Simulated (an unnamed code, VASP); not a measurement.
## P in VASP and in the unnamed code

The input INCAR:

```
  ALGO = Normal
  EDIFF = 1E-7
  ENCUT = 520
  GGA = PS
  ISIF = 2
  ISMEAR = 0
  LASPH = True
  LCHARG = False
  LREAL = False
  LWAVE = False
  NBANDS = 18
  NELM = 60
  PREC = Accurate
  SIGMA = 0.05
```

KPOINTS

```
k-points
0
Gamma
  8 1 6
```

The input POSCAR:

```
P
1.0
    3.2843671017      0.0000000000      0.0000000000
    0.0000000000     34.8747470704      0.0000000000
    0.0000000000      0.0000000000      4.4369100789
P
4
Direct
   -0.0516707244      0.9648214771      0.5826201292
    0.0000000000      0.0303123764      0.4173798708
    0.5000000000      0.0303123764      0.0826201292
    0.5000000000      0.9696876236      0.9173798708
```

Input for the unnamed code:

```yaml
crystal:
  lattice:
    - [3.2843671017, 0.0, 0.0]
    - [0.0, 34.8747470704, 0.0]
    - [0.0, 0.0, 4.4369100789]
  atoms:
    - { symbol: P, position: [-0.0516707244, 0.9648214771, 0.5826201292] }
    - { symbol: P, position: [0.0, 0.0303123764, 0.4173798708] }
    - { symbol: P, position: [0.5, 0.0303123764, 0.0826201292] }
    - { symbol: P, position: [0.5, 0.9696876236, 0.9173798708] }
basis:
  ecutwfc: 420
kpoints:
  mp_grid: { grid: [8, 1, 6] }
hamiltonian:
  xc: pbesol
scf:
  occupations: { method: gaussian, width: 0.05 }
output:
  forces: true
  stress: true
  eigenvalues: true
```

Alike in both runs: task single point; functional PBEsol; k mesh 8 × 1 × 6; occupations gaussian, width 0.05 eV; no spin polarisation.

|  | VASP | unnamed code |
| --- | --- | --- |
| version | VASP 6.6.1 | unnamed code |
| potentials or method | VASP PAW PBE potentials, release 64 (P) | scalar-relativistic, plane waves, PAW |
| plane-wave cutoff (eV) | 520 | 420 |
| valence electrons in the cell | 20 | 20 |

VASP gave:

```
gap on the k mesh at the Fermi level (eV) : 0.37
least direct gap on the mesh (eV)         : 0.37
rms of the force components (eV/Å)        : 0.845
```

**Question.** What did the unnamed code give for the same quantities?

**Answer.** gap on the k mesh at the Fermi level (eV): 0.36; least direct gap on the mesh (eV): 0.36; rms of the force components (eV/Å): 0.844.

VASP's potentials were made for PBE, not for PBEsol. Atom by atom the forces differ by 0.014 eV/Å (rms over components). The functional is the same, so the differences come from potentials, cutoffs and numerics.

Time and hardware:

- unnamed code: 12 s of wall time on 1 thread of an Intel Xeon Platinum 8488C (Sapphire Rapids), started by `dft run input.yaml --threads 1 --pin off --max-ram 2560MiB --backend cpu --events-out ev --progress --plain --runs-dir out`.

Each time is that of a single run on a shared host, so it is rough. A run may also have computed things that aren't shown. The unnamed code was a development build.
